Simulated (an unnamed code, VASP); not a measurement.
## PtS2: VASP beside the unnamed code

The input INCAR:

```
SYSTEM = PtS2
PREC     = Accurate       ! precision mode
ENCUT    = 600            ! plane-wave cutoff, eV
EDIFF    = 1E-7           ! SCF threshold, eV
ISMEAR   = 0              ! smearing method
SIGMA    = 0.02           ! smearing width, eV
LREAL    = .False.        ! projectors in reciprocal space
LASPH    = .True.         ! aspherical terms in the spheres
NELM     = 100            ! most SCF steps
ALGO     = Normal         ! electronic algorithm
ISIF     = 3              ! what is computed and relaxed
LWAVE    = .False.        ! write WAVECAR
LCHARG   = .False.        ! write CHGCAR
GGA      = PE             ! functional
IBRION   = 2              ! ionic algorithm
NSW      = 100            ! ionic steps
EDIFFG   = -0.01          ! ionic threshold
```

KPOINTS

```
regular mesh
0
Gamma
  12 12 8
  0 0 0
```

File POSCAR:

```
PtS2
1.0
    3.5431995200      0.0000000000      0.0000000000
   -1.7715997600      3.0685007900      0.0000000000
    0.0000000000      0.0000000000      5.0387997600
Pt S
1 2
Direct
    0.0000000000      0.0000000000      0.0000000000
    0.3333333300      0.6666666700      0.2500000000
    0.6666666700      0.3333333300      0.7500000000
```

Input for the unnamed code:

```yaml
crystal:
  lattice:
    - [3.54319952, 0.0, 0.0]
    - [-1.77159976, 3.06850079, 0.0]
    - [0.0, 0.0, 5.03879976]
  atoms:
    - { symbol: Pt, position: [0.0, 0.0, 0.0] }
    - { symbol: S, position: [0.33333333, 0.66666667, 0.25] }
    - { symbol: S, position: [0.66666667, 0.33333333, 0.75] }
basis:
  ecutwfc: 420
kpoints:
  mp_grid: { grid: [12, 12, 8] }
hamiltonian:
  xc: pbe
scf:
  occupations: { method: gaussian, width: 0.02 }
output:
  forces: true
  stress: true
  eigenvalues: true
  write_density: true
  write_potential: true
  elf: true
  volumetric_format: npy
relax:
  adjacent_minimum: "off"
  f_tol: 0.01
  max_steps: 80
  cell: { stress_tol: 0.05 }
```

Alike in both runs: task relaxation of cell and atoms; functional PBE; k mesh 12 × 12 × 8; occupations gaussian, width 0.02 eV; no spin polarisation.

```csv
,VASP,unnamed code
version,VASP 6.6.1,unnamed code
potentials or method,"VASP PAW PBE potentials, release 64 (Pt, S)","scalar-relativistic, plane waves, PAW"
plane-wave cutoff (eV),600,420
valence electrons in the cell,22,30
```

The unnamed code gave:

```
gap on the k mesh at the Fermi level, each at its own relaxed structure (eV)  : 1.49
relaxed volume (Å³/atom)                                                      : 23.99
relaxed length of the cell vector where the two differ most in proportion (Å) : 6.497
```

Task: Estimate VASP's values.

Result: gap on the k mesh at the Fermi level, each at its own relaxed structure (eV): 1.45; relaxed volume (Å³/atom): 23.27; relaxed length of the cell vector where the two differ most in proportion (Å): 6.315.

VASP's potentials hold 22 valence electrons a cell and the unnamed code's 30, so a difference there can come from the potentials and not from the codes.

Neither program's run includes spin-orbit coupling. Noted on VASP's run: the volume moved by over 15 %.

Cost of the runs:

|  | VASP | unnamed code |
| --- | --- | --- |
| wall time | not given | 163 s |
| run on | 1 core | 1 thread |
| processor | AMD EPYC 9R45 (Zen 5) | Arm Neoverse V2 |
| launch command | `mpirun -np 1 vasp_std > vasp.out` | `dft run input.yaml --threads 1 --pin off --max-ram 2560MiB --backend cpu --events-out ev --progress --plain --runs-dir out` |

Each time is that of a single run on a shared host, so it is rough. The unnamed code's time covers its whole relaxation, of 18 steps. The unnamed code was a development build. These times show the scale of the cost.
